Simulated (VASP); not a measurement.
GaN:

```
Ga N
1.0
     3.00512    0.00000    0.00000
    -1.50256    2.60251    0.00000
     0.00000    0.00000    5.09548
Ga N
2 2
Cartesian
  0.0000 0.0000 0.0000
  0.0000 0.0000 2.5477
  0.0000 1.7350 1.2739
  1.5026 0.8675 3.8216
```

* Program: VASP 6.6.1
* Task: relaxation of cell and atoms
* Functional: LDA
* Potentials or basis: VASP PAW LDA potentials, release 64 (Ga_d, N)
* Cutoff: 600 eV
* k mesh: 12 × 12 × 4
* Occupations: fermi-dirac, width 0.02 eV
* Spin: no spin polarisation

At the start: pressure -12.0 GPa; volume 9.96 Å³/atom.

Q: How do energy, volume and symmetry change on relaxing?

A: Over 8 steps the energy falls by 22.3 meV/atom and the volume is 9.40 Å³/atom (-5.6 %); space group P6_3/mmc (No. 194, to 0.1 Å) before and after.

The path:
```csv
step,energy change (eV),largest force (eV/Å),pressure (GPa),volume (Å³)
1,0.0000,0.0000,-12.03,39.85
2,-0.0055,0.0000,14.17,35.69
3,-0.0884,0.0000,-0.16,37.65
4,-0.0884,0.0000,0.10,37.61
5,-0.0889,0.0000,0.19,37.56
6,-0.0890,0.0000,0.16,37.58
7,-0.0890,0.0000,-0.13,37.62
8,-0.0890,0.0000,0.00,37.60
```

Final structure:
```
Ga N
1.0
     2.94678    0.00000    0.00000
    -1.47339    2.55199    0.00000
     0.00000    0.00000    5.00025
Ga N
2 2
Direct
  0.00000 0.00000 0.00000
  0.00000 0.00000 0.50000
  0.33333 0.66667 0.25000
  0.66667 0.33333 0.75000
```

The LDA cell relaxation behind this (4 atoms in its input) needed 4.1 min of wall time on one MPI rank of Intel Xeon Platinum 8488C (Sapphire Rapids). Launch command: `mpirun -np 1 vasp_std > vasp.out`. The host was shared with other jobs.
